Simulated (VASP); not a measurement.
## Te2Pt: single point with PBE+D3(BJ)

The system is Te2Pt, a slab with vacuum.

```
CELL_PARAMETERS angstrom
3.99749 0.00000 0.00000
-1.99875 3.46193 0.00000
0.00000 0.00000 21.66000
ATOMIC_POSITIONS crystal
Te 0.33333 0.66667 0.35100
Te 0.66667 0.33333 0.47964
Pt 0.00000 0.00000 0.41619
```

- Program: VASP 6.6.1
- Task: single point
- Functional: PBE
- Dispersion: D3(BJ)
- Potentials or basis: VASP PAW PBE potentials, release 64 (Te, Pt)
- Cutoff: 400 eV
- k mesh: 12 × 12 × 1
- Occupations: gaussian, width 0.04 eV
- Spin: no spin polarisation
- Dipole correction: yes
- Further INCAR settings: ALGO = Normal; EDIFF = 1e-06; NBANDS = 18; NELMDL = -8

The largest force is 0.242 eV/Å, the band gap on the k mesh is 0.74 eV (least direct gap 1.22 eV) and the dispersion energy per atom is -0.342 eV.

Forces in eV/Å, atoms in the order of the input:
```
Te   0.000  0.000  0.112
Te   0.000  0.000  0.131
Pt   0.000  0.000 -0.242
```

Levels at points of the mesh, in eV from the valence-band top:
```tsv
k point	band 8	band 9	band 10	band 11	band 12	band 13	band 14	band 15
(0.00, 0.00, 0.00)	-1.95	-0.70	0.00	0.00	2.36	2.36	3.79	4.04
(0.50, 0.00, 0.00)	-2.93	-2.61	-2.07	-1.67	1.66	2.07	3.14	4.97
```

Run time: 2.1 min on 1 thread of Intel Xeon 8481C, on a shared host, peak memory 0.36 GiB.

Caveat: spin-orbit coupling is left out, which moves the levels of the heavy elements.
